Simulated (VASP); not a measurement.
# PtSe2 in VASP: a series of runs

Runs on PtSe2. Level: PBE+D3(BJ). Tasks: single point.

Everything below comes from runs of VASP 6.6.1. Logs are shortened: lines on timing, memory, paths and dates and some standing lists are left out, and cuts for length are marked.

## Step 1: The cell of the first run

The cell holds a slab with vacuum, 3 atoms: a = 3.855 Å, b = 3.855 Å, c = 31.121 Å, α = 90.00°, β = 90.00°, γ = 120.00°.

## Step 2: Single point, PBE+D3(BJ)

INCAR

```
PREC = Accurate
ENCUT = 400
EDIFF = 1E-6
ISMEAR = 0
SIGMA = 0.02
LREAL = F
LASPH = T
NELM = 120
ALGO = Normal
ISIF = 2
LWAVE = F
LCHARG = T
LDIPOL = T
IDIPOL = 3
DIPOL = 0.5 0.5 0.500
GGA = PE
IVDW = 12
LELF = T
LVHAR = T
LVACPOTAV = T
NBANDS = 18
GGA_COMPAT = F
NELMDL = -8
```

KPOINTS

```
regular mesh
0
Gamma
  9 9 1
```

POSCAR

```
PtSe2
1.0
    3.8550000000      0.0000000000      0.0000000000
   -1.9275000000      3.3385279316      0.0000000000
    0.0000000000      0.0000000000     31.1212903780
Se Pt
2 1
Direct
    0.6666666667      0.3333333333      0.4596578424
    0.3333333333      0.6666666667      0.5403421576
    0.0000000000      0.0000000000      0.5000000000
```

Potentials or basis: VASP PAW PBE potentials, release 64 (Se, Pt).

Command:

```bash
$ cat potpaw_PBE.64/Se/POTCAR potpaw_PBE.64/Pt/POTCAR > POTCAR
$ mpirun -np 1 vasp_std > vasp.out
```

OUTCAR:

```text
PREC = Accurate
   ENCUT = 400
   EDIFF = 1E-6
   ISMEAR = 0
   LREAL = F
   LASPH = T
   NELM = 120
   ISIF = 2
   GGA = PE
   IVDW = 12
   NELMDL = -8
 IVDW          = 12

 ion  position               nearest neighbor table
   1  0.667  0.333  0.460-   3 2.56   3 2.56   3 2.56
   2  0.333  0.667  0.540-   3 2.56   3 2.56   3 2.56
   3  0.000  0.000  0.500-   1 2.56   2 2.56   1 2.56   2 2.56   1 2.56   2 2.56

  LATTYP: Found a hexagonal cell.
 ALAT       =     3.8550000000
 C/A-ratio  =     8.0729676726

  Lattice vectors:

 A1 = (   3.8550000000,   0.0000000000,   0.0000000000)
 A2 = (  -1.9275000000,   3.3385279316,   0.0000000000)
 A3 = (   0.0000000000,   0.0000000000,  31.1212903780)

Analysis of symmetry for initial positions (statically):
=====================================================================
 Subroutine PRICEL returns:
 Original cell was already a primitive cell.

 Routine SETGRP: Setting up the symmetry group for a
 hexagonal supercell.

 Subroutine GETGRP returns: Found 12 space group operations
 (whereof 12 operations were pure point group operations)
 out of a pool of 24 trial point group operations.

The static configuration has the point symmetry D_3d.

Analysis of symmetry for dynamics (positions and initial velocities):
=====================================================================
 Subroutine PRICEL returns:
 Original cell was already a primitive cell.

 Routine SETGRP: Setting up the symmetry group for a
 hexagonal supercell.

 Subroutine GETGRP returns: Found 12 space group operations
 (whereof 12 operations were pure point group operations)
 out of a pool of 24 trial point group operations.

The dynamic configuration has the point symmetry D_3d.

 Subroutine INISYM returns: Found 12 space group operations
 (whereof 12 operations are pure point group operations),
 and found     1 'primitive' translations

----------------------------------------------------------------------------------------

                                     Primitive cell

  volume of cell :     400.5318

  direct lattice vectors                    reciprocal lattice vectors
     3.855000000  0.000000000  0.000000000     0.259403372  0.149766607  0.000000000
    -1.927500000  3.338527932  0.000000000     0.000000000  0.299533214  0.000000000
     0.000000000  0.000000000 31.121290378     0.000000000  0.000000000  0.032132344

  length of vectors
     3.855000000  3.855000000 31.121290378     0.299533214  0.299533214  0.032132344

  position of ions in fractional coordinates (direct lattice)
     0.666666667  0.333333333  0.459657842
     0.333333333  0.666666667  0.540342158
     0.000000000  0.000000000  0.500000000

  ion indices of the primitive-cell ions
   primitive index   ion index
                 1           1
                 2           2
                 3           3

----------------------------------------------------------------------------------------

 KPOINTS: regular mesh

Automatic generation of k-mesh.
 Grid dimensions read from file:
 generate k-points for:    9    9    1

 Generating k-lattice:

  Cartesian coordinates                     Fractional coordinates (reciprocal lattice)
     0.028822597  0.016640734  0.000000000     0.111111111  0.000000000  0.000000000
     0.000000000  0.033281468  0.000000000     0.000000000  0.111111111  0.000000000
     0.000000000  0.000000000  0.032132344     0.000000000  0.000000000  1.000000000

  Length of vectors
     0.033281468  0.033281468  0.032132344

  Shift w.r.t. Gamma in fractional coordinates (k-lattice)
     0.000000000  0.000000000  0.000000000

 Subroutine IBZKPT returns following result:
 ===========================================

 Found     12 irreducible k-points:

 Following reciprocal coordinates:
            Coordinates               Weight
  0.000000  0.000000  0.000000      1.000000
  0.111111  0.000000  0.000000      6.000000
  0.222222  0.000000  0.000000      6.000000
  0.333333 -0.000000  0.000000      6.000000
  0.444444  0.000000  0.000000      6.000000
  0.111111  0.111111  0.000000      6.000000
  0.222222  0.111111  0.000000     12.000000
  0.333333  0.111111  0.000000     12.000000
  0.444444  0.111111  0.000000      6.000000
  0.222222  0.222222  0.000000      6.000000
  0.333333  0.222222  0.000000     12.000000
  0.333333  0.333333  0.000000      2.000000
   k-points           NKPTS =     12   k-points in BZ     NKDIM =     12   number of bands    NBANDS=     18
   number of dos      NEDOS =    301   number of ions     NIONS =      3
   total plane-waves  NPLWV = 164640
   dimension x,y,z NGX =    28 NGY =   28 NGZ =  210
   dimension x,y,z NGXF=    56 NGYF=   56 NGZF=  420
   ions per type =               2   1
   NGX,Y,Z   is equivalent  to a cutoff of  12.07, 12.07, 11.22 a.u.
   NGXF,Y,Z  is equivalent  to a cutoff of  24.15, 24.15, 22.44 a.u.
 SYSTEM =  unknown system
   PREC   = accura    normal or accurate (medium, high low for compatibility)
   ISTART =      0    job   : 0-new  1-cont  2-samecut
   ICHARG =      2    charge: 1-file 2-atom 10-const
   ISPIN  =      1    spin polarized calculation?
   LNONCOLLINEAR =      F non collinear calculations
   LSORBIT =      F    spin-orbit coupling
   LASPH  =      T    aspherical Exc in radial PAW
   ENCUT  =  400.0 eV  29.40 Ry    5.42 a.u.   6.29  6.29 50.75*2*pi/ulx,y,z
   NELM   =    120;   NELMIN=  2; NELMDL= -8     # of ELM steps
   EDIFF  = 0.1E-05   stopping-criterion for ELM
   LREAL  =      F    real-space projection
   EDIFFG = 0.1E-04   stopping-criterion for IOM
   NSW    =      0    number of steps for IOM
   IBRION =     -1    ionic relax: 0-MD 1-quasi-New 2-CG
   NFREE  =      0    steps in history (QN), initial steepest desc. (CG)
   ISIF   =      2    stress and relaxation
   ISYM   =      2    0-nonsym 1-usesym 2-fastsym
   POTIM  = 0.5000    time-step for ionic-motion
   TEBEG  =    0.0;   TEEND  =   0.0 temperature during run
   PSTRESS=    0.0 pullay stress
   NELECT =      22.0000    total number of electrons
   NUPDOWN=      -1.0000    fix difference up-down
   EMIN   =  10.00;   EMAX   =-10.00  energy-range for DOS
   EFERMI =   0.00;   METHOD = LEGACY
   ISMEAR =     0;   SIGMA  =   0.02  broadening in eV -4-tet -1-fermi 0-gaus
   EFERMI_NEDOS =   21; number of points for ismear=-14 and -15
   IALGO  =     38    algorithm
   IMIX   =      4    mixing-type and parameters
     AMIX     =   0.40;   BMIX     =  1.00
     AMIX_MAG =   1.60;   BMIX_MAG =  1.00
  volume/ion in A,a.u.               =     133.51       900.97
  Fermi-wavevector in a.u.,A,eV,Ry     =   0.622305  1.175986  5.269042  0.387264
  Thomas-Fermi vector in A             =   1.682115
   LORBIT       =      0    0 simple, 1 ext, 2 COOP (PROOUT), +10 PAW based schemes
   GGA     = PE    functional components
   LHFCALC =     F    Hartree Fock is set to
   AEXX    =    0.0000 exact exchange contribution
   IVDW    =    12    specifies the selected vdW correction
   LEPSILON=     F    determine dielectric tensor
   LRPA    =     F    only Hartree local field effects (RPA)
 non-spin polarized calculation
 Gauss-broadening in eV      SIGMA  =   0.02
  energy-cutoff  :      400.00
  volume of cell :      400.53
 maximum number of plane-waves:      7337
 NGX is ok and might be reduce to    28

 number of electron      22.0000008 magnetization

 dipolmoment           0.000000      0.000000     -0.000000 electrons x Angstroem

 Free energy of the ion-electron system (eV)
  ---------------------------------------------------
  ext. energy  EPLUGINS =         0.00000000
  ---------------------------------------------------
  free energy    TOTEN  =       -14.24067797 eV

  energy without entropy =      -14.24067797  energy(sigma->0) =      -14.24067797

 E-fermi :  -3.9324     XC(G=0):  -2.0932

 val. band max:       -4.0234103993   @ k =   0.1111   0.1111   0.0000
 cond. band min:      -2.7919341152   @ k =   0.2222   0.0000   0.0000
 fundamental gap:      1.2314762841
 Fermi energy:        -3.9323603518

 k-point     1 :       0.0000    0.0000    0.0000
  band No.  band energies     occupation
      1     -17.8363      2.00000
      2     -16.0190      2.00000
      3      -9.0492      2.00000
      4      -9.0492      2.00000
      5      -8.7270      2.00000
      6      -6.7450      2.00000
[... 10 lines left out ...]
     17       1.6527      0.00000
     18       1.9591      0.00000

 k-point     2 :       0.1111    0.0000    0.0000
  band No.  band energies     occupation
      1     -17.7201      2.00000
      2     -16.0413      2.00000
      3      -9.0333      2.00000
      4      -8.9700      2.00000
      5      -8.6232      2.00000
      6      -6.9264      2.00000
[... 10 lines left out ...]
     17       1.9622      0.00000
     18       2.1275      0.00000

 k-point     3 :       0.2222    0.0000    0.0000
  band No.  band energies     occupation
      1     -17.3991      2.00000
      2     -16.1031      2.00000
      3      -8.9638      2.00000
      4      -8.7698      2.00000
      5      -8.4147      2.00000
      6      -7.5109      2.00000
[... 10 lines left out ...]
     17       2.3882      0.00000
     18       2.6521      0.00000

 k-point     4 :       0.3333   -0.0000    0.0000
  band No.  band energies     occupation
      1     -16.9636      2.00000
      2     -16.1931      2.00000
      3      -9.2024      2.00000
      4      -8.5702      2.00000
      5      -8.3771      2.00000
      6      -7.5518      2.00000
[... 10 lines left out ...]
     17       3.0853      0.00000
     18       3.2914      0.00000

 k-point     5 :       0.4444    0.0000    0.0000
  band No.  band energies     occupation
      1     -16.5703      2.00000
      2     -16.3188      2.00000
      3      -9.7598      2.00000
      4      -8.4851      2.00000
      5      -7.9071      2.00000
      6      -7.4147      2.00000
[... 10 lines left out ...]
     17       3.7424      0.00000
     18       4.3903      0.00000

 k-point     6 :       0.1111    0.1111    0.0000
  band No.  band energies     occupation
      1     -17.5012      2.00000
      2     -16.0831      2.00000
      3      -8.9731      2.00000
      4      -8.8374      2.00000
      5      -8.4620      2.00000
      6      -7.1865      2.00000
[... 10 lines left out ...]
     17       2.2638      0.00000
     18       2.4894      0.00000

 k-point     7 :       0.2222    0.1111    0.0000
  band No.  band energies     occupation
      1     -17.1208      2.00000
      2     -16.1558      2.00000
      3      -8.8946      2.00000
      4      -8.6988      2.00000
      5      -8.4096      2.00000
      6      -7.5815      2.00000
[... 10 lines left out ...]
     17       2.9028      0.00000
     18       3.0921      0.00000

 k-point     8 :       0.3333    0.1111    0.0000
  band No.  band energies     occupation
      1     -16.7048      2.00000
      2     -16.2508      2.00000
      3      -9.4270      2.00000
      4      -8.5766      2.00000
      5      -8.1334      2.00000
      6      -7.4091      2.00000
[... 10 lines left out ...]
     17       3.5857      0.00000
     18       3.9161      0.00000

 k-point     9 :       0.4444    0.1111    0.0000
  band No.  band energies     occupation
      1     -16.4278      2.00000
      2     -16.3828      2.00000
      3      -9.7377      2.00000
      4      -8.5405      2.00000
      5      -7.7061      2.00000
      6      -7.4793      2.00000
[... 10 lines left out ...]
     17       4.0973      0.00000
     18       4.2564      0.00000

 k-point    10 :       0.2222    0.2222    0.0000
  band No.  band energies     occupation
      1     -16.7572      2.00000
      2     -16.2239      2.00000
      3      -9.0599      2.00000
      4      -8.6568      2.00000
      5      -8.3483      2.00000
      6      -7.5338      2.00000
[... 10 lines left out ...]
     17       3.7389      0.00000
     18       3.8070      0.00000

 k-point    11 :       0.3333    0.2222    0.0000
  band No.  band energies     occupation
      1     -16.4550      2.00000
      2     -16.3027      2.00000
      3      -9.3880      2.00000
      4      -8.6216      2.00000
      5      -8.2219      2.00000
      6      -7.4004      2.00000
[... 10 lines left out ...]
     17       4.3335      0.00000
     18       4.6529      0.00000

 k-point    12 :       0.3333    0.3333    0.0000
  band No.  band energies     occupation
      1     -16.3365      2.00000
      2     -16.3365      2.00000
      3      -9.1852      2.00000
      4      -8.6452      2.00000
      5      -8.6452      2.00000
      6      -7.3197      2.00000
[... 10 lines left out ...]
     17       4.4381      0.00000
     18       4.5469      0.00000

------------------------ aborting loop because EDIFF is reached ----------------------------------------

 vacuum level on the upper side and lower side of the slab       (xc-potential included)        -0.090        -0.090

 Edisp (eV)   -0.83455

 E8    (eV) :    -0.3838

  FORCE on cell =-STRESS in cart. coord.  units (eV):
  Direction    XX          YY          ZZ          XY          YZ          ZX
  --------------------------------------------------------------------------------------
  -------------------------------------------------------------------------------------
  Total      -2.95663    -2.95663    -0.33162     0.00000     0.00000     0.00000
  in kB     -11.82689   -11.82689    -1.32652     0.00000     0.00000     0.00000
  external pressure =       -8.33 kB  Pullay stress =        0.00 kB

 VOLUME and BASIS-vectors are now :
 -----------------------------------------------------------------------------
  energy-cutoff  :      400.00
  volume of cell :      400.53
      direct lattice vectors                 reciprocal lattice vectors
     3.855000000  0.000000000  0.000000000     0.259403372  0.149766607  0.000000000
    -1.927500000  3.338527932  0.000000000     0.000000000  0.299533214  0.000000000
     0.000000000  0.000000000 31.121290378     0.000000000  0.000000000  0.032132344

 POSITION                                       TOTAL-FORCE (eV/Angst)
 -----------------------------------------------------------------------------------
      1.92750      1.11284     14.30515        -0.000000      0.000000      0.120844
     -0.00000      2.22569     16.81615         0.000000     -0.000000     -0.120844
      0.00000      0.00000     15.56065        -0.000000      0.000000      0.000000
 -----------------------------------------------------------------------------------
    total drift:                               -0.000000     -0.000000      0.000000

  FREE ENERGIE OF THE ION-ELECTRON SYSTEM (eV)
  ---------------------------------------------------
  free  energy   TOTEN  =       -15.0752261569 eV

  energy  without entropy=      -15.0752261569  energy(sigma->0) =      -15.07522616

 vacuum level on the upper side and lower side of the slab         1.690         1.690
```

Run time: 2 min. Hardware: 1 thread of Intel Xeon 8481C, shared host; peak memory 0.43 GiB.

Results:

```
Free energy                            : -15.0752 eV
Largest force                          : 0.121 eV/Å
Band gap on the k mesh                 : 1.23 eV
Dispersion energy per atom             : -0.278 eV
Ionisation potential of the upper face : 5.71 eV
```

Forces on the atoms (eV/Å):
```
Se   0.000  0.000  0.121
Se   0.000  0.000 -0.121
Pt   0.000  0.000  0.000
```

Levels at points of the mesh, in eV from the valence-band top:
| k point | band 7 | band 8 | band 9 | band 10 | band 11 | band 12 | band 13 | band 14 | band 15 | band 16 |
| --- | --- | --- | --- | --- | --- | --- | --- | --- | --- | --- |
| (0.00, 0.00, 0.00) | -2.72 | -1.10 | -0.48 | -0.21 | -0.21 | 2.72 | 2.72 | 4.33 | 5.20 | 5.48 |

Caveat: spin-orbit coupling is left out, which moves the levels of the heavy elements.

(Continued in part 2 of 2.)
